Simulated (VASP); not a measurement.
# CoO (Pm-3m) in VASP: a series of runs, part 2 of 2

VASP 6.6.1.

## (4) Single point, r2SCAN+U

This run uses another cell than the first one, of 10.02 Å³/atom, 1.100 times its volume.

POSCAR reads:

```
CoO
1.0
    2.7163853052      0.0000000000      0.0000000000
    0.0000000000      2.7163853052      0.0000000000
    0.0000000000      0.0000000000      2.7163853052
Co O
1 1
Direct
    0.0000000000      0.0000000000      0.0000000000
    0.5000000000      0.5000000000      0.5000000000
```

INCAR.step1 reads:

```
SYSTEM = CoO
ALGO = Normal
EDIFF = 1E-4
ENCUT = 520
GGA = PE
ISMEAR = 0
LASPH = .True.
LCHARG = .False.
LDAU = .True.
LDAUJ = 0 0
LDAUL = 2 -1
LDAUTYPE = 2
LDAUU = 3.32 0
LMAXMIX = 4
LREAL = .False.
LWAVE = .True.
NBANDS = 14
NELM = 150
PREC = Accurate
SIGMA = 0.02
```

INCAR.step2 reads:

```
SYSTEM = CoO
ALGO = Normal
EDIFF = 1E-6
ENCUT = 520
ISIF = 2
ISMEAR = 0
ISTART = 1
LASPH = .True.
LCHARG = .False.
LDAU = .True.
LDAUJ = 0 0
LDAUL = 2 -1
LDAUPRINT = 1
LDAUTYPE = 2
LDAUU = 3.32 0
LMAXMIX = 4
LMIXTAU = .True.
LREAL = .False.
LWAVE = .False.
METAGGA = R2SCAN
NBANDS = 14
NELM = 150
PREC = Accurate
SIGMA = 0.02
```

KPOINTS reads:

```
k-points
0
Gamma
  10 10 10
  0 0 0
```

Potentials or basis: VASP PAW PBE potentials, release 64 (Co, O).

Run with:

```console
$ cat potpaw_PBE.64/Co/POTCAR potpaw_PBE.64/O/POTCAR > POTCAR
$ cp INCAR.step1 INCAR
$ mpirun -np 1 vasp_std > vasp.out
$ cp INCAR.step2 INCAR
$ mpirun -np 1 vasp_std > vasp.out
```

OUTCAR:

```text
SYSTEM = CoO
   EDIFF = 1E-6
   ENCUT = 520
   ISIF = 2
   ISMEAR = 0
   ISTART = 1
   LASPH = .True.
   LREAL = .False.
   METAGGA = R2SCAN
   NELM = 150
   PREC = Accurate

 ion  position               nearest neighbor table
   1  0.000  0.000  0.000-   2 2.35   2 2.35   2 2.35   2 2.35   2 2.35   2 2.35   2 2.35   2 2.35

   2  0.500  0.500  0.500-   1 2.35   1 2.35   1 2.35   1 2.35   1 2.35   1 2.35   1 2.35   1 2.35

  LATTYP: Found a simple cubic cell.
 ALAT       =     2.7163853052

  Lattice vectors:

 A1 = (   2.7163853052,   0.0000000000,   0.0000000000)
 A2 = (   0.0000000000,   2.7163853052,   0.0000000000)
 A3 = (   0.0000000000,   0.0000000000,   2.7163853052)

Analysis of symmetry for initial positions (statically):
=====================================================================
 Subroutine PRICEL returns:
 Original cell was already a primitive cell.

 Routine SETGRP: Setting up the symmetry group for a
 simple cubic supercell.

 Subroutine GETGRP returns: Found 48 space group operations
 (whereof 48 operations were pure point group operations)
 out of a pool of 48 trial point group operations.

The static configuration has the point symmetry O_h .

Analysis of symmetry for dynamics (positions and initial velocities):
=====================================================================
 Subroutine PRICEL returns:
 Original cell was already a primitive cell.

 Routine SETGRP: Setting up the symmetry group for a
 simple cubic supercell.

 Subroutine GETGRP returns: Found 48 space group operations
 (whereof 48 operations were pure point group operations)
 out of a pool of 48 trial point group operations.

The dynamic configuration has the point symmetry O_h .

 Subroutine INISYM returns: Found 48 space group operations
 (whereof 48 operations are pure point group operations),
 and found     1 'primitive' translations
[... 165 lines left out ...]
  o =  0.9457  v =  0.0000  0.0000 -0.0209 -0.0000 -0.9998  0.0000  0.0000  0.0000  0.0000  0.0000      0.0000  0.0000  0.0000  0.0000  0.0000  0.0000  0.0000  0.0000  0.0000  0.0000
  o =  0.9457  v =  0.0000  0.0000  0.0000  0.0000  0.0000  0.0000  0.0000 -0.0209 -0.0000 -0.9998      0.0000  0.0000  0.0000  0.0000  0.0000  0.0000  0.0000  0.0000  0.0000  0.0000
  o =  0.9457  v =  0.0000  0.0000  0.0000  0.0000  0.0000  0.0000  0.0000 -0.9998 -0.0000  0.0209      0.0000  0.0000  0.0000  0.0000  0.0000  0.0000  0.0000  0.0000  0.0000  0.0000
  o =  0.9457  v =  0.0000  0.0000 -0.9998 -0.0000  0.0209  0.0000  0.0000  0.0000  0.0000  0.0000      0.0000  0.0000  0.0000  0.0000  0.0000  0.0000  0.0000  0.0000  0.0000  0.0000

 number of electron      15.0000001 magnetization

 Free energy of the ion-electron system (eV)
  ---------------------------------------------------
  ext. energy  EPLUGINS =         0.00000000
  ---------------------------------------------------
  free energy    TOTEN  =       -15.58189500 eV

  energy without entropy =      -15.58098934  energy(sigma->0) =      -15.58144217

 E-fermi :   6.5604     XC(G=0): -12.9711

 val. band max:        6.5575900578   @ k =   0.3000   0.0000   0.0000
 cond. band min:       6.5706755752   @ k =   0.4000   0.3000   0.2000
 fundamental gap:      0.0130855175
 Fermi energy:         6.5603584252

 k-point     1 :       0.0000    0.0000    0.0000
  band No.  band energies     occupation
      1     -13.8696      2.00000
      2       3.1239      2.00000
      3       3.1240      2.00000
      4       4.0074      2.00000
      5       4.0074      2.00000
      6       4.0074      2.00000
      7       6.5088      1.99973
      8       6.5089      1.99973
      9       6.5089      1.99973
     10       7.7316      0.00000
     11      22.0751      0.00000
     12      22.0752      0.00000
     13      26.7208      0.00000
     14      26.7208      0.00000
[... 377 lines left out ...]
      1     -13.1855      2.00000
      2       0.4575      2.00000
      3       2.9278      2.00000
      4       3.2436      2.00000
      5       3.7649      2.00000
      6       4.8909      2.00000
      7       6.3678      2.00000
      8       6.7661      0.00000
      9       7.1693      0.00000
     10      11.5584      0.00000
     11      18.1471      0.00000
     12      21.9295      0.00000
     13      24.8638      0.00000
     14      25.7878      0.00000

 [... further k-points ...]
[... 5 lines left out ...]
  --------------------------------------------------------------------------------------
  -------------------------------------------------------------------------------------
  Total       -4.2380724     -4.2380724     -4.2380724     -0.0000000     -0.0000000      0.0000000
  in kB     -338.7699182   -338.7699182   -338.7699182     -0.0000000     -0.0000000      0.0000000
  external PRESSURE =    -338.7699182 kB  Pullay stress =       0.0000000 kB

 VOLUME and BASIS-vectors are now :
 -----------------------------------------------------------------------------
  energy-cutoff  :      520.00
  volume of cell :       20.04
      direct lattice vectors                 reciprocal lattice vectors
     2.716385305  0.000000000  0.000000000     0.368136287  0.000000000  0.000000000
     0.000000000  2.716385305  0.000000000     0.000000000  0.368136287  0.000000000
     0.000000000  0.000000000  2.716385305     0.000000000  0.000000000  0.368136287

 POSITION                                       TOTAL-FORCE (eV/Angst)
 -----------------------------------------------------------------------------------
      0.00000      0.00000      0.00000         0.000000      0.000000      0.000000
      1.35819      1.35819      1.35819         0.000000      0.000000      0.000000
 -----------------------------------------------------------------------------------
    total drift:                               -0.000000      0.000000      0.000000

  FREE ENERGIE OF THE ION-ELECTRON SYSTEM (eV)
  ---------------------------------------------------
  free  energy   TOTEN  =       -15.5818949964 eV

  energy  without entropy=      -15.5809893448  energy(sigma->0) =      -15.58144217
```

OUTCAR.step1:

```text
SYSTEM = CoO
   EDIFF = 1E-4
   ENCUT = 520
   GGA = PE
   ISMEAR = 0
   LASPH = .True.
   LREAL = .False.
[... 633 lines left out ...]
      0.00000      0.00000      0.00000         0.000000      0.000000      0.000000
      1.35819      1.35819      1.35819         0.000000      0.000000      0.000000
 -----------------------------------------------------------------------------------
    total drift:                               -0.000000      0.000000      0.000000

  FREE ENERGIE OF THE ION-ELECTRON SYSTEM (eV)
  ---------------------------------------------------
  free  energy   TOTEN  =        -8.4871080867 eV

  energy  without entropy=       -8.4866886966  energy(sigma->0) =       -8.48689839
```

Run time: 29 s. Hardware: 1 thread of AMD EPYC 9R45 (Zen 5), shared host; peak memory 0.11 GiB.

Results:

- Free energy: -15.5819 eV
- Pressure: -33.9 GPa

Eigenvalues of the final occupation matrices:
```
    site  spin  trace               eigenvalues
site 1 d     1   3.68  0.60 0.60 0.60 0.95 0.95
site 1 d     2   3.68  0.60 0.60 0.60 0.95 0.95
```

Caveat: the PAW data sets were made with another functional, which shifts forces and pressure a little; an odd number of electrons without spin polarisation forces a metal; a magnetic or distorted state may lie lower; the run has no spin polarisation; U without spin polarisation on a metal has little footing. Spin polarisation is off, so any magnetic state and its effect on volume and gap are missing.

## (5) Single point, r2SCAN+U

This run uses another cell than the first one, of 10.75 Å³/atom, 1.180 times its volume.

POSCAR reads:

```
CoO
1.0
    2.7807021955      0.0000000000      0.0000000000
    0.0000000000      2.7807021955      0.0000000000
    0.0000000000      0.0000000000      2.7807021955
Co O
1 1
Direct
    0.0000000000      0.0000000000      0.0000000000
    0.5000000000      0.5000000000      0.5000000000
```

INCAR.step1 reads:

```
  PREC = Accurate
  ENCUT = 520
  ISMEAR = 0
  SIGMA = 0.02
  LREAL = F
  LASPH = T
  NELM = 150
  LMAXMIX = 4
  LDAU = T
  LDAUTYPE = 2
  LDAUL = 2 -1
  LDAUU = 3.32 0
  LDAUJ = 0 0
  NBANDS = 14
  GGA = PE
  ALGO = Normal
  EDIFF = 1E-4
  LWAVE = T
  LCHARG = F
```

INCAR.step2 reads:

```
  PREC = Accurate
  ENCUT = 520
  EDIFF = 1E-6
  ISMEAR = 0
  SIGMA = 0.02
  LREAL = F
  LASPH = T
  NELM = 150
  ALGO = Normal
  ISIF = 2
  LWAVE = F
  LCHARG = F
  LMAXMIX = 4
  LDAU = T
  LDAUTYPE = 2
  LDAUL = 2 -1
  LDAUU = 3.32 0
  LDAUJ = 0 0
  LDAUPRINT = 1
  METAGGA = R2SCAN
  LMIXTAU = T
  NBANDS = 14
  ISTART = 1
```

KPOINTS reads:

```
Automatic mesh
0
Gamma
  10 10 10
```

Run with:

```console
$ cat potpaw_PBE.64/Co/POTCAR potpaw_PBE.64/O/POTCAR > POTCAR
$ cp INCAR.step1 INCAR
$ mpirun -np 1 vasp_std > vasp.out
$ cp INCAR.step2 INCAR
$ mpirun -np 1 vasp_std > vasp.out
```

Wall time 43 s (1 thread of AMD EPYC 9R45 (Zen 5), shared host); peak memory 0.12 GiB.

It converged, with:

```yaml
Free_energy: -15.2554 eV
Pressure: -37.9 GPa
```

Levels at points of the mesh, in eV from the Fermi level:
| k point | band 3 | band 4 | band 5 | band 6 | band 7 | band 8 | band 9 | band 10 | band 11 | band 12 |
| --- | --- | --- | --- | --- | --- | --- | --- | --- | --- | --- |
| (0.00, 0.00, 0.00) | -3.22 | -2.31 | -2.31 | -2.31 | -0.04 | -0.04 | -0.04 | 0.85 | 15.15 | 15.15 |
| (0.50, 0.00, 0.00) | -2.98 | -2.92 | -2.92 | -1.18 | 0.03 | 0.83 | 0.83 | 6.36 | 7.62 | 17.17 |
| (0.50, 0.50, 0.00) | -5.01 | -2.82 | -1.60 | -1.14 | -0.79 | -0.51 | -0.51 | 6.03 | 10.99 | 10.99 |
| (0.50, 0.50, 0.50) | -5.33 | -5.33 | -1.11 | -1.11 | 1.07 | 1.07 | 1.07 | 7.69 | 7.69 | 7.69 |

Eigenvalues of the final occupation matrices:
| site | spin | trace | eigenvalues |
| --- | --- | --- | --- |
| site 1 d | 1 | 3.66 | 0.59 0.59 0.59 0.95 0.95 |
| site 1 d | 2 | 3.66 | 0.59 0.59 0.59 0.95 0.95 |

Caveat: the PAW data sets were made with another functional, which shifts forces and pressure a little; an odd number of electrons without spin polarisation forces a metal; a magnetic or distorted state may lie lower; the run has no spin polarisation; U without spin polarisation on a metal has little footing. Spin polarisation is off, so any magnetic state and its effect on volume and gap are missing.

## (6) Relaxation of cell and atoms, r2SCAN+U

POSCAR reads:

```
CoO
1.0
    2.6314420519      0.0000000000      0.0000000000
    0.0000000000      2.6314420519      0.0000000000
    0.0000000000      0.0000000000      2.6314420519
Co O
1 1
Direct
    0.0000000000      0.0000000000      0.0000000000
    0.5000000000      0.5000000000      0.5000000000
```

INCAR.step1 reads:

```
SYSTEM = CoO
  ALGO = Normal
  EDIFF = 1E-4
  ENCUT = 600
  GGA = PE
  ISMEAR = 0
  LASPH = .True.
  LCHARG = .False.
  LDAU = .True.
  LDAUJ = 0 0
  LDAUL = 2 -1
  LDAUTYPE = 2
  LDAUU = 3.32 0
  LMAXMIX = 4
  LREAL = .False.
  LWAVE = .True.
  NELM = 150
  PREC = Accurate
  SIGMA = 0.02
```

INCAR.step2 reads:

```
SYSTEM = CoO
  ALGO = Normal
  EDIFF = 1E-7
  EDIFFG = -0.01
  ENCUT = 600
  IBRION = 2
  ISIF = 3
  ISMEAR = 0
  ISTART = 1
  LASPH = .True.
  LCHARG = .False.
  LDAU = .True.
  LDAUJ = 0 0
  LDAUL = 2 -1
  LDAUPRINT = 1
  LDAUTYPE = 2
  LDAUU = 3.32 0
  LMAXMIX = 4
  LMIXTAU = .True.
  LREAL = .False.
  LWAVE = .False.
  METAGGA = R2SCAN
  NELM = 150
  NSW = 80
  PREC = Accurate
  SIGMA = 0.02
```

KPOINTS reads:

```
k-points
0
Gamma
  10 10 10
  0 0 0
```

Potentials or basis: VASP PAW PBE potentials, release 64 (Co, O).

Run with:

```console
$ cat potpaw_PBE.64/Co/POTCAR potpaw_PBE.64/O/POTCAR > POTCAR
$ cp INCAR.step1 INCAR
$ mpirun -np 1 vasp_std > vasp.out
$ cp INCAR.step2 INCAR
$ mpirun -np 1 vasp_std > vasp.out
```

OUTCAR:

```text
SYSTEM = CoO
   EDIFF = 1E-7
   EDIFFG = -0.01
   ENCUT = 600
   IBRION = 2
   ISIF = 3
   ISMEAR = 0
   ISTART = 1
   LASPH = .True.
   LREAL = .False.
   METAGGA = R2SCAN
   NELM = 150
   NSW = 80
   PREC = Accurate

 ion  position               nearest neighbor table
   1  0.000  0.000  0.000-   2 2.28   2 2.28   2 2.28   2 2.28   2 2.28   2 2.28   2 2.28   2 2.28

   2  0.500  0.500  0.500-   1 2.28   1 2.28   1 2.28   1 2.28   1 2.28   1 2.28   1 2.28   1 2.28

  LATTYP: Found a simple cubic cell.
 ALAT       =     2.6314420519

  Lattice vectors:

 A1 = (   2.6314420519,   0.0000000000,   0.0000000000)
 A2 = (   0.0000000000,   2.6314420519,   0.0000000000)
 A3 = (   0.0000000000,   0.0000000000,   2.6314420519)

Analysis of symmetry for initial positions (statically):
=====================================================================
 Subroutine PRICEL returns:
 Original cell was already a primitive cell.
[... 722 lines left out ...]
  o =  0.6220  v =  0.0000  0.0000  0.0000  0.0000  0.0000  1.0000  0.0000  0.0000  0.0000  0.0000      0.0000  0.0000  0.0000  0.0000  0.0000  0.0000  0.0000  0.0000  0.0000  0.0000
  o =  0.6220  v =  0.0000  0.0973 -0.0000 -0.9953  0.0000  0.0000  0.0000  0.0000  0.0000  0.0000      0.0000  0.0000  0.0000  0.0000  0.0000  0.0000  0.0000  0.0000  0.0000  0.0000
  o =  0.6220  v =  0.0000  0.0000  0.0000  0.0000  0.0000  0.0000  0.0973 -0.0000 -0.9953  0.0000      0.0000  0.0000  0.0000  0.0000  0.0000  0.0000  0.0000  0.0000  0.0000  0.0000
  o =  0.6220  v =  0.0000 -0.9953  0.0000 -0.0973  0.0000  0.0000  0.0000  0.0000  0.0000  0.0000      0.0000  0.0000  0.0000  0.0000  0.0000  0.0000  0.0000  0.0000  0.0000  0.0000
  o =  0.6220  v =  0.0000  0.0000  0.0000  0.0000  0.0000  0.0000 -0.9953  0.0000 -0.0973  0.0000      0.0000  0.0000  0.0000  0.0000  0.0000  0.0000  0.0000  0.0000  0.0000  0.0000
  o =  0.9462  v =  0.0000  0.0000  0.0000  0.0000  0.0000  0.0000  0.0000  0.0386 -0.0000 -0.9993      0.0000  0.0000  0.0000  0.0000  0.0000  0.0000  0.0000  0.0000  0.0000  0.0000
  o =  0.9462  v =  0.0000  0.0000  0.0386 -0.0000 -0.9993  0.0000  0.0000  0.0000  0.0000  0.0000      0.0000  0.0000  0.0000  0.0000  0.0000  0.0000  0.0000  0.0000  0.0000  0.0000
  o =  0.9462  v =  0.0000  0.0000  0.0000  0.0000  0.0000  0.0000  0.0000  0.9993  0.0000  0.0386      0.0000  0.0000  0.0000  0.0000  0.0000  0.0000  0.0000  0.0000  0.0000  0.0000
  o =  0.9462  v =  0.0000  0.0000  0.9993  0.0000  0.0386  0.0000  0.0000  0.0000  0.0000  0.0000      0.0000  0.0000  0.0000  0.0000  0.0000  0.0000  0.0000  0.0000  0.0000  0.0000

--------------------------------------- Ionic step        6  -------------------------------------------

 number of electron      14.9999995 magnetization

 Free energy of the ion-electron system (eV)
  ---------------------------------------------------
  ext. energy  EPLUGINS =         0.00000000
  ---------------------------------------------------
  free energy    TOTEN  =       -16.10829511 eV

  energy without entropy =      -16.10756748  energy(sigma->0) =      -16.10793130

 E-fermi :   9.8712     XC(G=0): -14.4635

 val. band max:        9.8683252973   @ k =   0.1000   0.1000   0.0000
 cond. band min:       9.8786798072   @ k =   0.4000   0.4000   0.2000
 fundamental gap:      0.0103545100
 Fermi energy:         9.8712403048

 k-point     1 :       0.0000    0.0000    0.0000
  band No.  band energies     occupation
      1     -12.6809      2.00000
      2       5.5211      2.00000
      3       5.5211      2.00000
      4       6.4334      2.00000
      5       6.4334      2.00000
      6       6.4334      2.00000
      7       9.7453      2.00000
      8       9.7453      2.00000
      9       9.7453      2.00000
     10      12.5322      0.00000
     11      26.6263      0.00000
[... 351 lines left out ...]
  FREE ENERGIE OF THE ION-ELECTRON SYSTEM (eV)
  ---------------------------------------------------
  free  energy   TOTEN  =       -16.1082951070 eV

  energy  without entropy=      -16.1075674833  energy(sigma->0) =      -16.10793130

 reached required accuracy - stopping structural energy minimisation
```

Run time: 2.8 min. Hardware: 1 thread of AMD EPYC 9R45 (Zen 5), shared host; peak memory 0.13 GiB.

Results:

| Quantity | Value |
| --- | --- |
| Free energy | -16.1083 eV |
| Relaxed volume | 8.00 Å³/atom |
| Relaxed cell | a = 2.520 Å, b = 2.520 Å, c = 2.520 Å, α = 90.00°, β = 90.00°, γ = 90.00° |
| Space group after relaxing (to 0.05 Å) | Pm-3m (No. 221) |
| Energy gained by relaxing | 95.0 meV/atom |
| Ionic steps | 6 |
| Pressure after relaxing | 0.0 GPa |

Step by step:
```csv
step,energy change (eV),largest force (eV/Å),pressure (GPa),volume (Å³)
1,0.0000,0.0000,-24.39,18.22
2,-0.1067,0.0000,23.80,14.80
3,-0.1899,0.0000,-0.23,16.02
4,-0.1899,0.0000,0.45,15.98
5,-0.1899,0.0000,-0.31,16.03
6,-0.1899,0.0000,0.03,16.01
```

Final structure:
```yaml
crystal:
  lattice:
    - [2.52036, 0.00000, 0.00000]
    - [0.00000, 2.52036, 0.00000]
    - [0.00000, 0.00000, 2.52036]
  atoms:
    - { symbol: Co, position: [0.00000, 0.00000, 0.00000] }
    - { symbol: O, position: [0.50000, 0.50000, 0.50000] }
```

Eigenvalues of the final occupation matrices:
| site | spin | trace | eigenvalues |
| --- | --- | --- | --- |
| site 1 d | 1 | 3.76 | 0.62 0.62 0.62 0.95 0.95 |
| site 1 d | 2 | 3.76 | 0.62 0.62 0.62 0.95 0.95 |

Caveat: the PAW data sets were made with another functional, which shifts forces and pressure a little; an odd number of electrons without spin polarisation forces a metal; a magnetic or distorted state may lie lower; the run has no spin polarisation; U without spin polarisation on a metal has little footing.

## (7) Overview

```csv
task,cell,cutoff (eV),gap on the mesh (eV),pressure (GPa)
single point,"a = 2.631 Å, 2 atoms",520,none,-24.2
single point,"a = 2.666 Å, 2 atoms",520,none,-28.8
single point,"a = 2.716 Å, 2 atoms",520,none,-33.9
single point,"a = 2.781 Å, 2 atoms",520,none,-37.9
relaxation of cell and atoms,"relaxed from a = 2.631 Å, 2 atoms",600,none,0.0
```

Alike in all rows: level r2SCAN+U; potentials or basis VASP PAW PBE potentials, release 64 (Co, O); no spin polarisation; Co d U = 3.32 eV; k mesh 10 × 10 × 10; smearing gaussian 0.02 eV.

Caveats: the PAW data sets were made with another functional, which shifts forces and pressure a little; an odd number of electrons without spin polarisation forces a metal; a magnetic or distorted state may lie lower; the run has no spin polarisation; U without spin polarisation on a metal has little footing.

Total energies depend on the potentials used, so only differences within one code and one set of settings carry meaning.
